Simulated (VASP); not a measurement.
Wanted: the native input for a VASP 6.6.1 run.

- Task: single point
- Functional: PBE
- Potentials or basis: VASP PAW PBE potentials, release 64 (La, Si, S)
- Cutoff: 500 eV
- k mesh: 6 × 6 × 6
- Occupations: gaussian, width 0.1 eV
- Spin: no spin polarisation
- Dipole correction: no
- Further INCAR settings: ALGO = Normal; EDIFF = 1e-06; NBANDS = 30

The structure of LaSi3S3 lies in POSCAR:

```
LaSi3S3
1.0
   -2.5021937400      2.5021937400      5.7850039488
    2.5021937400     -2.5021937400      5.7850039488
    2.5021937400      2.5021937400     -5.7850039488
La Si S
1 3 3
Direct
    0.4529474724      0.4529474724      0.0000000000
    0.1306727482      0.6306727482      0.5000000000
    0.6306727482      0.1306727482      0.5000000000
    0.7140361025      0.7140361025      0.0000000000
    0.0938257602      0.0938257602      0.0000000000
    0.8207209542      0.3207209542      0.5000000000
    0.3207209542      0.8207209542      0.5000000000
```

The cell was generated, and may not be a known phase.

One way to write it, as run:

INCAR

```
SYSTEM = LaSi3S3
ALGO     = Normal         ! electronic algorithm
EDIFF    = 1E-6           ! SCF threshold, eV
ENCUT    = 500            ! plane-wave cutoff, eV
GGA      = PE             ! functional
GGA_COMPAT= .False.      
ISIF     = 2              ! what is computed and relaxed
ISMEAR   = 0              ! smearing method
LASPH    = .True.         ! aspherical terms in the spheres
LCHARG   = .False.        ! write CHGCAR
LMAXMIX  = 6              ! l up to which the mixer works
LREAL    = .False.        ! projectors in reciprocal space
LWAVE    = .False.        ! write WAVECAR
NBANDS   = 30             ! bands
NELM     = 200            ! most SCF steps
PREC     = Accurate       ! precision mode
SIGMA    = 0.1            ! smearing width, eV
```

KPOINTS

```
k-points
0
Gamma
  6 6 6
  0 0 0
```

Potentials or basis: VASP PAW PBE potentials, release 64 (La, Si, S).

Launch:

```console
$ cat potpaw_PBE.64/La/POTCAR potpaw_PBE.64/Si/POTCAR potpaw_PBE.64/S/POTCAR > POTCAR
$ mpirun -np 1 vasp_std > vasp.out
```

Results of the run:

```json
{"Pressure": "-0.1 GPa", "Largest force": "0.029 eV/Å", "Band gap on the k mesh": "zero (an odd number of electrons rules out a gap without spin polarisation)"}
```

Caveat: spin-orbit coupling is left out, which moves the levels of the heavy elements; an odd number of electrons without spin polarisation forces a metal; a magnetic or distorted state may lie lower.

Run time: 2.4 min on 1 thread of Intel Xeon 8481C, with other jobs on the host, peak memory 0.43 GiB.
